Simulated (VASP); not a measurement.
Runs of VASP 6.6.1 on Ir. The structure is that of space group I4/mmm (No. 139), or close to it. The cells are those of the table. 

```tsv
cell	gap on the mesh (eV)	pressure (GPa)
a = 2.696, b = 2.696, c = 3.228 Å, angles 53.2, 53.2, 73.5°, 1 atom	none	-0.2
a = 2.693, b = 2.693, c = 3.013 Å, angles 56.0, 56.0, 68.0°, 1 atom	none	-0.3
a = 2.687, b = 2.687, c = 2.947 Å, angles 56.7, 56.7, 66.5°, 1 atom	none	(a)
a = 2.711, b = 2.711, c = 2.912 Å, angles 57.5, 57.5, 65.0°, 1 atom	none	-5.4
a = 2.712, b = 2.712, c = 2.847 Å, angles 58.3, 58.3, 63.3°, 1 atom	none	(b)
```

Alike in all rows: task single point; level PBE; potentials or basis VASP PAW PBE potentials, release 64 (Ir); no spin polarisation; k mesh 22 × 22 × 22; cutoff (eV) 520; smearing gaussian 0.15 eV.

**Question.** Fill in the values left out.

**Answer.** (a) 2.2; (b) -2.8.

Caveats: spin-orbit coupling is left out, which moves the levels of the heavy elements; the stress differs along the axes, from -21 to 10 GPa (at least some runs); the stress differs along the axes, from -13 to 26 GPa (at least some runs); the stress differs along the axes, from -13 to 33 GPa (at least some runs); the stress differs along the axes, from -19 to 21 GPa (at least some runs); the stress differs along the axes, from -13 to 18 GPa (at least some runs).

A k mesh can miss the band edges, and the runs leave out spin-orbit coupling on Ir.

A gap of «none» marks levels without a gap at the run's occupations.

Time and hardware: 5 timed runs behind this (PBE single point) took 35 to 53 s of wall time each (median 47 s), on one MPI rank of Intel Xeon 6975P-C (Granite Rapids). Launch command: `mpirun -np 1 vasp_std > vasp.out`. The hosts were shared with other jobs.
